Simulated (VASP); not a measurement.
# Gd (P6_3/mmc) in VASP: single point with BLYP

Aim: the single point of Gd with BLYP.

Everything below comes from runs of VASP 6.6.1. Logs are shortened: lines on timing, memory, paths and dates and some standing lists are left out, and cuts for length are marked.

## 1. The cell of the first run

It takes space group P6_3/mmc (No. 194, hexagonal). Conventional cell: a = 3.690 Å, b = 3.690 Å, c = 5.902 Å, α = 90.00°, β = 90.00°, γ = 120.00°. Within 4.8 Å of Gd (site symmetry -6m2) lie 12 Gd at 3.64 to 3.69 Å.

## 2. Single point, BLYP, collinear spin, ferromagnetic start

File INCAR:

```
SYSTEM = Gd
  PREC = Accurate
  ENCUT = 600
  EDIFF = 1E-6
  ISMEAR = -1
  SIGMA = 0.1
  LREAL = .False.
  LASPH = .True.
  NELM = 200
  ALGO = Normal
  ISIF = 2
  LWAVE = .False.
  LCHARG = .False.
  ISPIN = 2
  MAGMOM = 7.257 7.257
  LORBIT = 11
  LMAXMIX = 6
  GGA = B5
  ALDAX = 1.0
  AGGAX = 1.0
  AGGAC = 1.0
  ALDAC = 0.0
  NBANDS = 29
  GGA_COMPAT = .False.
```

File KPOINTS:

```
Automatic mesh
0
Gamma
  5 5 3
  0 0 0
```

File POSCAR:

```
Gd
1.0
    3.6895782851      0.0000000000      0.0000000000
   -1.8447891426      3.1952685242      0.0000000000
    0.0000000000      0.0000000000      5.9024456267
Gd
2
Direct
    0.3333333333      0.6666666667      0.2500000000
    0.6666666667      0.3333333333      0.7500000000
```

Potentials or basis: VASP PAW PBE potentials, release 64 (Gd).

Run with:

```sh
$ cat potpaw_PBE.64/Gd/POTCAR > POTCAR
$ mpirun -np 1 vasp_std > vasp.out
```

OUTCAR:

```text
SYSTEM = Gd
   PREC = Accurate
   ENCUT = 600
   EDIFF = 1E-6
   ISMEAR = -1
   LREAL = .False.
   LASPH = .True.
   NELM = 200
   ISIF = 2
   ISPIN = 2
   LORBIT = 11
   GGA = B5

 ion  position               nearest neighbor table
   1  0.333  0.667  0.250-
   2  0.667  0.333  0.750-

  LATTYP: Found a hexagonal cell.
 ALAT       =     3.6895782851
 C/A-ratio  =     1.5997615908

  Lattice vectors:

 A1 = (   3.6895782851,   0.0000000000,   0.0000000000)
 A2 = (  -1.8447891426,   3.1952685242,   0.0000000000)
 A3 = (   0.0000000000,   0.0000000000,   5.9024456267)

Analysis of symmetry for initial positions (statically):
=====================================================================
 Subroutine PRICEL returns:
 Original cell was already a primitive cell.

 Routine SETGRP: Setting up the symmetry group for a
 hexagonal supercell.

 Subroutine GETGRP returns: Found 24 space group operations
 (whereof 12 operations were pure point group operations)
 out of a pool of 24 trial point group operations.

The static configuration has the point symmetry D_3d.
 The point group associated with its full space group is D_6h.

Analysis of symmetry for dynamics (positions and initial velocities):
=====================================================================
 Subroutine PRICEL returns:
 Original cell was already a primitive cell.

 Routine SETGRP: Setting up the symmetry group for a
 hexagonal supercell.

 Subroutine GETGRP returns: Found 24 space group operations
 (whereof 12 operations were pure point group operations)
 out of a pool of 24 trial point group operations.

The dynamic configuration has the point symmetry D_3d.
 The point group associated with its full space group is D_6h.

Analysis of structural, dynamic, and magnetic symmetry:
=====================================================================
 Subroutine PRICEL returns:
 Original cell was already a primitive cell.

 Routine SETGRP: Setting up the symmetry group for a
 hexagonal supercell.
[... 103 lines left out ...]
   NUPDOWN=      -1.0000    fix difference up-down
   EMIN   =  10.00;   EMAX   =-10.00  energy-range for DOS
   EFERMI =   0.00;   METHOD = LEGACY
   ISMEAR =    -1;   SIGMA  =   0.10  broadening in eV -4-tet -1-fermi 0-gaus
   EFERMI_NEDOS =   21; number of points for ismear=-14 and -15
   IALGO  =     38    algorithm
   IMIX   =      4    mixing-type and parameters
     AMIX     =   0.40;   BMIX     =  1.00
     AMIX_MAG =   1.60;   BMIX_MAG =  1.00
  volume/ion in A,a.u.               =      34.79       234.79
  Fermi-wavevector in a.u.,A,eV,Ry     =   1.314227  2.483528 23.499873  1.727192
  Thomas-Fermi vector in A             =   2.444494
   LORBIT       =     11    0 simple, 1 ext, 2 COOP (PROOUT), +10 PAW based schemes
   GGA     = B5    functional components
   LHFCALC =     F    Hartree Fock is set to
   AEXX    =    0.0000 exact exchange contribution
   IVDW    =     0    specifies the selected vdW correction
   LEPSILON=     F    determine dielectric tensor
   LRPA    =     F    only Hartree local field effects (RPA)
 spin polarized calculation
  energy-cutoff  :      600.00
  volume of cell :       69.59
 maximum number of plane-waves:      2346
 NGX is ok and might be reduce to    30

 number of electron      36.0000000 magnetization      14.9355327

 Free energy of the ion-electron system (eV)
  ---------------------------------------------------
  ext. energy  EPLUGINS =         0.00000000
  ---------------------------------------------------
  free energy    TOTEN  =       -21.15309450 eV

  energy without entropy =      -20.98143860  energy(sigma->0) =      -21.06726655

 E-fermi :   3.2153     XC(G=0):  -9.2466

 val. band max:        3.0756249762   @ k =   0.4000   0.0000   0.3333
 cond. band min:       3.2369767557   @ k =   0.4000   0.0000   0.0000
 fundamental gap:      0.1613517795
 Fermi energy:         3.2153432292

 spin component 1

 k-point     1 :       0.0000    0.0000    0.0000
  band No.  band energies     occupation
      1     -41.7882      1.00000
      2     -41.7322      1.00000
      3     -19.6657      1.00000
      4     -19.1425      1.00000
      5     -19.1425      1.00000
      6     -19.0527      1.00000
[... 309 lines left out ...]
     28       4.0287      0.00029
     29       5.3134      0.00000
 Fermi energy:         3.2153432292

 spin component 2

 k-point     1 :       0.0000    0.0000    0.0000
  band No.  band energies     occupation
      1     -38.7796      1.00000
      2     -38.7086      1.00000
      3     -17.5824      1.00000
      4     -16.9327      1.00000
      5     -16.9327      1.00000
      6     -16.8254      1.00000
[... 309 lines left out ...]
     28       5.0445      0.00000
     29       6.2587      0.00000

------------------------ aborting loop because EDIFF is reached ----------------------------------------

  FORCE on cell =-STRESS in cart. coord.  units (eV):
  Direction    XX          YY          ZZ          XY          YZ          ZX
  --------------------------------------------------------------------------------------
  -------------------------------------------------------------------------------------
  Total        0.1865319      0.1865319     -0.0140285     -0.0000000     -0.0000000     -0.0000000
  in kB        4.2948473      4.2948473     -0.3230031     -0.0000000     -0.0000000     -0.0000000
  external PRESSURE =       2.7555638 kB  Pullay stress =       0.0000000 kB

 VOLUME and BASIS-vectors are now :
 -----------------------------------------------------------------------------
  energy-cutoff  :      600.00
  volume of cell :       69.59
      direct lattice vectors                 reciprocal lattice vectors
     3.689578285  0.000000000  0.000000000     0.271033685  0.156481371  0.000000000
    -1.844789143  3.195268524  0.000000000     0.000000000  0.312962742  0.000000000
     0.000000000  0.000000000  5.902445627     0.000000000  0.000000000  0.169421298

 POSITION                                       TOTAL-FORCE (eV/Angst)
 -----------------------------------------------------------------------------------
     -0.00000      2.13018      1.47561         0.000000     -0.000000      0.000000
      1.84479      1.06509      4.42683        -0.000000      0.000000      0.000000
 -----------------------------------------------------------------------------------
    total drift:                               -0.000000      0.000000     -0.000000

  FREE ENERGIE OF THE ION-ELECTRON SYSTEM (eV)
  ---------------------------------------------------
  free  energy   TOTEN  =       -21.1530944982 eV

  energy  without entropy=      -20.9814385994  energy(sigma->0) =      -21.06726655

 total charge

# of ion       s       p       d       f       tot
--------------------------------------------------
    1        2.072   5.550   0.558   7.037  15.217
    2        2.072   5.550   0.558   7.037  15.217
--------------------------------------------------
tot          4.145  11.101   1.115  14.073  30.434

 magnetization (x)

# of ion       s       p       d       f       tot
--------------------------------------------------
    1        0.004  -0.050   0.197   6.757   6.908
    2        0.004  -0.050   0.197   6.757   6.908
--------------------------------------------------
tot          0.008  -0.100   0.393  13.515  13.816
```

OSZICAR:

```text
N       E                     dE             d eps       ncg     rms          rms(c)
DAV:   1     0.260783289537E+03    0.26078E+03   -0.13636E+04  1629   0.689E+03
DAV:   2     0.434474626764E+02   -0.21734E+03   -0.19494E+03  1675   0.423E+02
[... 22 lines left out ...]
DAV:  25    -0.211531845041E+02   -0.27505E-04   -0.11675E-04  2152   0.327E-01    0.840E+00
DAV:  26    -0.211531059875E+02    0.78517E-04   -0.14821E-04  1966   0.487E-01    0.512E+00
DAV:  27    -0.211530973004E+02    0.86871E-05   -0.94646E-05  2265   0.249E-01    0.309E+00
DAV:  28    -0.211530945921E+02    0.27083E-05   -0.12646E-04  1664   0.449E-01    0.377E-01
DAV:  29    -0.211530974045E+02   -0.28124E-05   -0.84121E-05  2128   0.139E-01    0.523E-01
DAV:  30    -0.211530945855E+02    0.28190E-05   -0.86019E-06  1824   0.529E-02    0.282E-01
DAV:  31    -0.211530944982E+02    0.87291E-07   -0.84205E-06  1479   0.611E-02
   1 F= -.21153094E+02 E0= -.21067267E+02  d E =-.171656E+00  mag=    14.9364
```

Run time: 7 min. Hardware: 1 thread of Intel Xeon 8481C, shared host; peak memory 0.25 GiB.

What came out:

- Free energy: -21.1531 eV
- Pressure: 0.3 GPa
- Net moment: 14.94 μB per cell
- Site moments: Gd +6.91 μB
- Valence electrons inside the program's atomic spheres: Gd 15.22

Caveat: the k points lie up to 0.39 Å⁻¹ apart; the PAW data sets were made with another functional, which shifts forces and pressure a little; spin-orbit coupling is left out, which moves the levels of the heavy elements; semilocal functionals describe open f shells poorly, which spoils levels, moments and volumes. The state reached can hang on the start; a lower one may exist.
